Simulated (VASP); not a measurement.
# Ga2Ge2O3 (R-3m) in VASP: notebook

Runs on Ga2Ge2O3. Level: PBE. Tasks: single point.

Program: VASP 6.6.1. These are calculated values, not measurements. Logs are shortened: lines on timing, memory, paths and dates and some standing lists are left out, and cuts for length are marked.

**1. The cell of the first run**

It takes space group R-3m (No. 166, trigonal). Conventional cell: a = 5.517 Å, b = 5.517 Å, c = 11.833 Å, α = 90.00°, β = 90.00°, γ = 120.00°. Ga (site symmetry 3m) has 3 O at 1.95 Å within 2.6 Å. Within 3.3 Å of Ge (site symmetry -3m) lie 6 O at 2.53 Å and 8 Ga at 3.09 to 3.30 Å. Within 3.6 Å of Ge (site symmetry -3m) lie 6 O at 2.76 Å and 8 Ga at 2.83 to 3.38 Å. Within 2.6 Å of O (site symmetry 2/m) lie 2 Ga at 1.95 Å and 2 Ge at 2.53 Å.

The cell was generated, and may not be a known phase.

**2. Single point, PBE**

The input, INCAR:

```
  PREC = Accurate
  ENCUT = 600
  EDIFF = 1E-6
  ISMEAR = 0
  SIGMA = 0.15
  LREAL = F
  LASPH = T
  NELM = 120
  ALGO = Normal
  ISIF = 2
  LWAVE = F
  LCHARG = F
  GGA = PE
  NBANDS = 45
  GGA_COMPAT = F
```

The input, KPOINTS:

```
Automatic mesh
0
Gamma
  3 3 3
```

The input, POSCAR:

```
Ga2Ge2O3
1.0
    2.7584185792      1.5925737092      3.9443952427
   -2.7584185792      1.5925737092      3.9443952427
    0.0000000000     -3.1851474185      3.9443952427
Ga Ge O
2 2 3
Direct
    0.7389402700      0.7389402700      0.7389402700
    0.2610597300      0.2610597300      0.2610597300
    0.0000000000      0.0000000000      0.0000000000
    0.5000000000      0.5000000000      0.5000000000
    0.5000000000      0.0000000000      0.0000000000
    0.0000000000      0.5000000000      0.0000000000
    0.0000000000      0.0000000000      0.5000000000
```

Potentials or basis: VASP PAW PBE potentials, release 64 (Ga_d, Ge_d, O).

On the command line:

```
$ cat potpaw_PBE.64/Ga_d/POTCAR potpaw_PBE.64/Ge_d/POTCAR potpaw_PBE.64/O/POTCAR > POTCAR
$ mpirun -np 1 vasp_std > vasp.out
```

OUTCAR:

```text
PREC = Accurate
   ENCUT = 600
   EDIFF = 1E-6
   ISMEAR = 0
   LREAL = F
   LASPH = T
   NELM = 120
   ISIF = 2
   GGA = PE

 ion  position               nearest neighbor table
   1  0.739  0.739  0.739-   7 1.95   6 1.95   5 1.95   4 2.83
   2  0.261  0.261  0.261-   7 1.95   6 1.95   5 1.95   4 2.83
   3  0.000  0.000  0.000-
   4  0.500  0.500  0.500-   1 2.83   2 2.83
   5  0.500  0.000  0.000-   1 1.95   2 1.95
   6  0.000  0.500  0.000-   1 1.95   2 1.95
   7  0.000  0.000  0.500-   1 1.95   2 1.95

  LATTYP: Found a trigonal (rhomboedric) cell.
 ALAT       =     5.0698538350
 COS(alpha) =     0.4079485393

  Lattice vectors:

 A1 = (   2.7584185792,   1.5925737092,   3.9443952427)
 A2 = (  -2.7584185792,   1.5925737092,   3.9443952427)
 A3 = (   0.0000000000,  -3.1851474185,   3.9443952427)

Analysis of symmetry for initial positions (statically):
=====================================================================
 Subroutine PRICEL returns:
 Original cell was already a primitive cell.

 Routine SETGRP: Setting up the symmetry group for a
 trigonal (rhombohedral) supercell.

 Subroutine GETGRP returns: Found 12 space group operations
 (whereof 12 operations were pure point group operations)
 out of a pool of 12 trial point group operations.

The static configuration has the point symmetry D_3d.

Analysis of symmetry for dynamics (positions and initial velocities):
=====================================================================
 Subroutine PRICEL returns:
 Original cell was already a primitive cell.

 Routine SETGRP: Setting up the symmetry group for a
 trigonal (rhombohedral) supercell.

 Subroutine GETGRP returns: Found 12 space group operations
 (whereof 12 operations were pure point group operations)
 out of a pool of 12 trial point group operations.

The dynamic configuration has the point symmetry D_3d.

 Subroutine INISYM returns: Found 12 space group operations
 (whereof 12 operations are pure point group operations),
 and found     1 'primitive' translations

----------------------------------------------------------------------------------------

                                     Primitive cell

  volume of cell :     103.9660

  direct lattice vectors                    reciprocal lattice vectors
     2.758418579  1.592573709  3.944395243     0.181263280  0.104652404  0.084508096
    -2.758418579  1.592573709  3.944395243    -0.181263280  0.104652404  0.084508096
     0.000000000 -3.185147419  3.944395243     0.000000000 -0.209304807  0.084508096

  length of vectors
     5.069853835  5.069853835  5.069853835     0.225721334  0.225721334  0.225721334

  position of ions in fractional coordinates (direct lattice)
     0.738940270  0.738940270  0.738940270
     0.261059730  0.261059730  0.261059730
     0.000000000  0.000000000  0.000000000
     0.500000000  0.500000000  0.500000000
     0.500000000  0.000000000  1.000000000
     0.000000000  0.500000000  1.000000000
     0.000000000  0.000000000  0.500000000

  ion indices of the primitive-cell ions
   primitive index   ion index
                 1           1
                 2           2
                 3           3
                 4           4
                 5           5
                 6           6
                 7           7

----------------------------------------------------------------------------------------

 KPOINTS: Automatic mesh

Automatic generation of k-mesh.
 Grid dimensions read from file:
 generate k-points for:    3    3    3

 Generating k-lattice:

  Cartesian coordinates                     Fractional coordinates (reciprocal lattice)
     0.060421093  0.034884135  0.028169365     0.333333333  0.000000000  0.000000000
    -0.060421093  0.034884135  0.028169365     0.000000000  0.333333333  0.000000000
     0.000000000 -0.069768269  0.028169365    -0.000000000 -0.000000000  0.333333333

  Length of vectors
     0.075240445  0.075240445  0.075240445

  Shift w.r.t. Gamma in fractional coordinates (k-lattice)
     0.000000000  0.000000000  0.000000000

 Subroutine IBZKPT returns following result:
 ===========================================

 Found      6 irreducible k-points:

 Following reciprocal coordinates:
            Coordinates               Weight
  0.000000  0.000000  0.000000      1.000000
  0.333333  0.000000  0.000000      6.000000
  0.333333  0.333333  0.000000      6.000000
 -0.333333  0.333333  0.000000      6.000000
  0.333333  0.333333  0.333333      2.000000
 -0.333333  0.333333  0.333333      6.000000
   k-points           NKPTS =      6   k-points in BZ     NKDIM =      6   number of bands    NBANDS=     45
   number of dos      NEDOS =    301   number of ions     NIONS =      7
   total plane-waves  NPLWV =  74088
   dimension x,y,z NGX =    42 NGY =   42 NGZ =   42
   dimension x,y,z NGXF=    84 NGYF=   84 NGZF=   84
   ions per type =               2   2   3
   NGX,Y,Z   is equivalent  to a cutoff of  13.77, 13.77, 13.77 a.u.
   NGXF,Y,Z  is equivalent  to a cutoff of  27.54, 27.54, 27.54 a.u.
 SYSTEM =  unknown system
   PREC   = accura    normal or accurate (medium, high low for compatibility)
   ISTART =      0    job   : 0-new  1-cont  2-samecut
   ICHARG =      2    charge: 1-file 2-atom 10-const
   ISPIN  =      1    spin polarized calculation?
   LNONCOLLINEAR =      F non collinear calculations
   LSORBIT =      F    spin-orbit coupling
   LASPH  =      T    aspherical Exc in radial PAW
   ENCUT  =  600.0 eV  44.10 Ry    6.64 a.u.  10.13 10.13 10.13*2*pi/ulx,y,z
   NELM   =    120;   NELMIN=  2; NELMDL= -5     # of ELM steps
   EDIFF  = 0.1E-05   stopping-criterion for ELM
   LREAL  =      F    real-space projection
[... 7 lines left out ...]
   TEBEG  =    0.0;   TEEND  =   0.0 temperature during run
   PSTRESS=    0.0 pullay stress
   NELECT =      72.0000    total number of electrons
   NUPDOWN=      -1.0000    fix difference up-down
   EMIN   =  10.00;   EMAX   =-10.00  energy-range for DOS
   EFERMI =   0.00;   METHOD = LEGACY
   ISMEAR =     0;   SIGMA  =   0.15  broadening in eV -4-tet -1-fermi 0-gaus
   EFERMI_NEDOS =   21; number of points for ismear=-14 and -15
   IALGO  =     38    algorithm
   IMIX   =      4    mixing-type and parameters
     AMIX     =   0.40;   BMIX     =  1.00
     AMIX_MAG =   1.60;   BMIX_MAG =  1.00
  volume/ion in A,a.u.               =      14.85       100.23
  Fermi-wavevector in a.u.,A,eV,Ry     =   1.448400  2.737079 28.543155  2.097863
  Thomas-Fermi vector in A             =   2.566245
   LORBIT       =      0    0 simple, 1 ext, 2 COOP (PROOUT), +10 PAW based schemes
   GGA     = PE    functional components
   LHFCALC =     F    Hartree Fock is set to
   AEXX    =    0.0000 exact exchange contribution
   IVDW    =     0    specifies the selected vdW correction
   LEPSILON=     F    determine dielectric tensor
   LRPA    =     F    only Hartree local field effects (RPA)
 non-spin polarized calculation
 Gauss-broadening in eV      SIGMA  =   0.15
  energy-cutoff  :      600.00
  volume of cell :      103.97
 maximum number of plane-waves:      3477
 NGX is ok and might be reduce to    42

 number of electron      71.9999989 magnetization

 Free energy of the ion-electron system (eV)
  ---------------------------------------------------
  ext. energy  EPLUGINS =         0.00000000
  ---------------------------------------------------
  free energy    TOTEN  =       -34.16854204 eV

  energy without entropy =      -34.12411168  energy(sigma->0) =      -34.14632686

 E-fermi :   5.5390     XC(G=0): -10.8267

 val. band max:        5.5284319767   @ k =   0.3333   0.3333   0.0000
 cond. band min:       5.6739084881   @ k =  -0.3333   0.3333   0.3333
 fundamental gap:      0.1454765114
 Fermi energy:         5.5390490783

 k-point     1 :       0.0000    0.0000    0.0000
  band No.  band energies     occupation
      1     -20.2682      2.00000
      2     -20.2682      2.00000
      3     -20.2565      2.00000
      4     -20.2468      2.00000
      5     -20.2468      2.00000
      6     -20.2457      2.00000
[... 37 lines left out ...]
     44      10.9227      0.00000
     45      11.0026      0.00000

 k-point     2 :       0.3333    0.0000    0.0000
  band No.  band energies     occupation
      1     -20.2660      2.00000
      2     -20.2655      2.00000
      3     -20.2561      2.00000
      4     -20.2478      2.00000
      5     -20.2465      2.00000
      6     -20.2465      2.00000
[... 37 lines left out ...]
     44      10.4717      0.00000
     45      12.8186      0.00000

 k-point     3 :       0.3333    0.3333    0.0000
  band No.  band energies     occupation
      1     -20.2664      2.00000
      2     -20.2660      2.00000
      3     -20.2554      2.00000
      4     -20.2472      2.00000
      5     -20.2461      2.00000
      6     -20.2461      2.00000
[... 37 lines left out ...]
     44      10.6423      0.00000
     45      11.3321      0.00000

 k-point     4 :      -0.3333    0.3333    0.0000
  band No.  band energies     occupation
      1     -20.2653      2.00000
      2     -20.2651      2.00000
      3     -20.2555      2.00000
      4     -20.2475      2.00000
      5     -20.2463      2.00000
      6     -20.2461      2.00000
[... 37 lines left out ...]
     44      12.0937      0.00000
     45      12.5508      0.00000

 k-point     5 :       0.3333    0.3333    0.3333
  band No.  band energies     occupation
      1     -20.2662      2.00000
      2     -20.2662      2.00000
      3     -20.2552      2.00000
      4     -20.2466      2.00000
      5     -20.2466      2.00000
      6     -20.2447      2.00000
[... 37 lines left out ...]
     44       9.9874      0.00000
     45      13.4271      0.00000

 k-point     6 :      -0.3333    0.3333    0.3333
  band No.  band energies     occupation
      1     -20.2658      2.00000
      2     -20.2650      2.00000
      3     -20.2550      2.00000
      4     -20.2465      2.00000
      5     -20.2464      2.00000
      6     -20.2453      2.00000
[... 37 lines left out ...]
     44      11.0356      0.00000
     45      11.5196      0.00000

------------------------ aborting loop because EDIFF is reached ----------------------------------------

  FORCE on cell =-STRESS in cart. coord.  units (eV):
  Direction    XX          YY          ZZ          XY          YZ          ZX
  --------------------------------------------------------------------------------------
  -------------------------------------------------------------------------------------
  Total        0.0282708      0.0282708      0.0493567      0.0000000     -0.0000000      0.0000000
  in kB        0.4356703      0.4356703      0.7606154      0.0000000     -0.0000000      0.0000000
  external PRESSURE =       0.5439854 kB  Pullay stress =       0.0000000 kB

 VOLUME and BASIS-vectors are now :
 -----------------------------------------------------------------------------
  energy-cutoff  :      600.00
  volume of cell :      103.97
      direct lattice vectors                 reciprocal lattice vectors
     2.758418579  1.592573709  3.944395243     0.181263280  0.104652404  0.084508096
    -2.758418579  1.592573709  3.944395243    -0.181263280  0.104652404  0.084508096
     0.000000000 -3.185147419  3.944395243     0.000000000 -0.209304807  0.084508096

 POSITION                                       TOTAL-FORCE (eV/Angst)
 -----------------------------------------------------------------------------------
      0.00000     -0.00000      8.74402         0.000000      0.000000     -0.042580
      0.00000     -0.00000      3.08917         0.000000     -0.000000      0.042580
      0.00000      0.00000      0.00000         0.000000      0.000000     -0.000000
      0.00000     -0.00000      5.91659        -0.000000      0.000000     -0.000000
      1.37921      0.79629      1.97220        -0.000000      0.000000     -0.000000
     -1.37921      0.79629      1.97220         0.000000      0.000000     -0.000000
      0.00000     -1.59257      1.97220         0.000000      0.000000     -0.000000
 -----------------------------------------------------------------------------------
    total drift:                               -0.000000      0.000000     -0.000000

  FREE ENERGIE OF THE ION-ELECTRON SYSTEM (eV)
  ---------------------------------------------------
  free  energy   TOTEN  =       -34.1685420432 eV

  energy  without entropy=      -34.1241116835  energy(sigma->0) =      -34.14632686
```

Run time: 59 s. Hardware: 1 thread of Intel Xeon 8481C, shared host; peak memory 0.27 GiB.

Results:

* Free energy: -34.1685 eV
* Pressure: 0.1 GPa
* Largest force: 0.043 eV/Å
* Band gap on the k mesh: zero (bands 36 and 37 overlap by 0.27 eV)

Forces on the atoms (eV/Å):
```
Ga   0.000  0.000 -0.043
Ga   0.000  0.000  0.043
Ge   0.000  0.000  0.000
Ge   0.000  0.000  0.000
O    0.000  0.000  0.000
O    0.000  0.000  0.000
O    0.000  0.000  0.000
```

Caveat: the k points lie up to 0.47 Å⁻¹ apart.

(Continued in part 2 of 2.)

The gap in the log of VASP goes by the Fermi energy; the results here count the filled bands.